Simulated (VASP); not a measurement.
A run of VASP 6.6.1:

Contents of POSCAR:

```
NbB2
1.0
    3.1946164002      0.0000000000      0.0000000000
   -1.5973082001      2.7666189579      0.0000000000
    0.0000000000      0.0000000000      3.4472054849
Nb B
1 2
Direct
    0.0000000000      0.0000000000      0.0000000000
    0.3333333333      0.6666666667      0.5000000000
    0.6666666667      0.3333333333      0.5000000000
```

The input INCAR.step1:

```
PREC = Accurate
ENCUT = 600
ISMEAR = 0
SIGMA = 0.1
LREAL = F
LASPH = T
NELM = 80
GGA = PE
ALGO = Normal
EDIFF = 1E-4
LWAVE = T
LCHARG = F
```

Contents of INCAR.step2:

```
PREC = Accurate
ENCUT = 600
EDIFF = 1E-6
ISMEAR = 0
SIGMA = 0.1
LREAL = F
LASPH = T
NELM = 80
ALGO = Normal
ISIF = 4
LWAVE = F
LCHARG = F
METAGGA = R2SCAN
LMIXTAU = T
IBRION = 2
NSW = 50
EDIFFG = -0.01
ISTART = 1
```

KPOINTS

```
Automatic mesh
0
Gamma
  18 18 14
```

Potentials or basis: VASP PAW PBE potentials, release 64 (Nb_sv, B).

The run is started by

```console
$ cat potpaw_PBE.64/Nb_sv/POTCAR potpaw_PBE.64/B/POTCAR > POTCAR
$ cp INCAR.step1 INCAR
$ mpirun -np 1 vasp_std > vasp.out
$ cp INCAR.step2 INCAR
$ mpirun -np 1 vasp_std > vasp.out
```

Hardware: 1 thread of Intel(R) Xeon(R) 6975P-C (Granite Rapids), with other jobs on the host.

Q: Estimate the wall time of this run.

A: Wall time 8.3 min on 1 thread of Intel(R) Xeon(R) 6975P-C (Granite Rapids), with other jobs on the host, peak memory 0.28 GiB. Counts: k points 296, ion steps 3.
